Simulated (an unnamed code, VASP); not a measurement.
VCrC2 in VASP and in the unnamed code

POSCAR

```
VCrC2
1.0
    1.4606320425      0.8432963029      4.7393853233
   -1.4606320425      0.8432963029      4.7393853233
    0.0000000000     -1.6865926058      4.7393853233
Cr V C
1 1 2
Direct
    0.5000000000      0.5000000000      0.5000000000
    0.0000000000      0.0000000000      0.0000000000
    0.2487590000      0.2487590000      0.2487590000
    0.7512410000      0.7512410000      0.7512410000
```

INCAR.step1

```
PREC     = Accurate       # precision mode
ENCUT    = 520            # plane-wave cutoff, eV
ISMEAR   = -1             # smearing method
SIGMA    = 0.05           # smearing width, eV
LREAL    = False          # projectors in reciprocal space
LASPH    = True           # aspherical terms in the spheres
NELM     = 150            # most SCF steps
ISPIN    = 2              # spin polarisation
MAGMOM   = 3 2 0 0        # initial moments
LMAXMIX  = 4              # l up to which the mixer works
NBANDS   = 28             # bands
GGA      = PE             # functional
ALGO     = Normal         # electronic algorithm
EDIFF    = 1E-4           # SCF threshold, eV
LWAVE    = True           # write WAVECAR
LCHARG   = False          # write CHGCAR
```

File INCAR.step2:

```
PREC     = Accurate       # precision mode
ENCUT    = 520            # plane-wave cutoff, eV
EDIFF    = 1E-7           # SCF threshold, eV
ISMEAR   = -1             # smearing method
SIGMA    = 0.05           # smearing width, eV
LREAL    = False          # projectors in reciprocal space
LASPH    = True           # aspherical terms in the spheres
NELM     = 150            # most SCF steps
ALGO     = Normal         # electronic algorithm
ISIF     = 2              # what is computed and relaxed
LWAVE    = False          # write WAVECAR
LCHARG   = True           # write CHGCAR
ISPIN    = 2              # spin polarisation
MAGMOM   = 3 2 0 0        # initial moments
LORBIT   = 11             # projections on sites
LMAXMIX  = 4              # l up to which the mixer works
METAGGA  = R2SCAN         # meta-GGA
LMIXTAU  = True         
LELF     = True           # ELF
LVHAR    = True         
NBANDS   = 28             # bands
ISTART   = 1
```

The input KPOINTS:

```
regular mesh
0
Gamma
  11 11 11
```

input.yaml

```yaml
crystal:
  lattice:
    - [1.4606320425, 0.8432963029, 4.7393853233]
    - [-1.4606320425, 0.8432963029, 4.7393853233]
    - [0.0, -1.6865926058, 4.7393853233]
  atoms:
    - { symbol: Cr, position: [0.5, 0.5, 0.5], spin: 3.0 }
    - { symbol: V, position: [0.0, 0.0, 0.0], spin: 2.0 }
    - { symbol: C, position: [0.248759, 0.248759, 0.248759] }
    - { symbol: C, position: [0.751241, 0.751241, 0.751241] }
hamiltonian:
  xc: r2scan
  pseudopotentials: { kind: paw }
magnetization:
  spin_polarized: true
kpoints:
  mp_grid: { grid: [11, 11, 11] }
scf:
  occupations: { method: fermi_dirac, width: 0.05 }
output:
  forces: true
  stress: true
  eigenvalues: true
```

Alike in both runs: task single point; functional r2SCAN; k mesh 11 × 11 × 11; occupations fermi-dirac, width 0.05 eV; collinear spin.

|  | VASP | unnamed code |
| --- | --- | --- |
| version | VASP 6.6.1 | unnamed code |
| potentials or method | VASP PAW PBE potentials, release 64 (Cr_pv, V_sv, C) | unnamed-code PAW |
| plane-wave cutoff (eV) | 520 | 500 |
| valence electrons in the cell | 33 | 35 |

```csv
,VASP,unnamed code,unnamed code less VASP
gap on the k mesh at the Fermi level (eV),none,none,-
pressure (GPa),-4.5,4.3,+8.83
"traceless stress, the component that is largest in VASP (GPa)",-0.68,-3.98,-3.302
rms of the force components (eV/Å),0.015,0.138,+0.1222
net moment per atom (μB),0.04,0.42,+0.374
size of the moment on the site where the two differ most (μB),0.13,1.79,+1.663
```

The net moments are unlike, so the other rows may belong to different states. VASP's potentials were made for PBE, not for r2SCAN. Site moments also hang on the region over which each program counts them. Atom by atom the forces differ by 0.122 eV/Å (rms over components). A gap of «none» marks a metal or a gap that the smearing closes. VASP's potentials hold 33 valence electrons a cell and the unnamed code's 35, so a difference there can come from the potentials and not from the codes.

Noted on the unnamed code's run: the magnetic or orbital state may not be the lowest.

Run times:

|  | VASP | unnamed code |
| --- | --- | --- |
| wall time | not given | 71 s |
| run on | 1 core | 2 threads |
| processor | AMD EPYC 9R45 (Zen 5) | Intel Xeon at 2.5 GHz (Skylake/Cascade Lake) |
| launch command | `mpirun -np 1 vasp_std > vasp.out` | `dft run input.yaml --threads 2 --pin off --max-ram 5632MiB --backend cpu --events-out ev --progress --plain --runs-dir out` |

Each time is that of a single run on a host shared with other jobs, which can slow it. A run may also have computed things that aren't shown. The unnamed code was a development build.
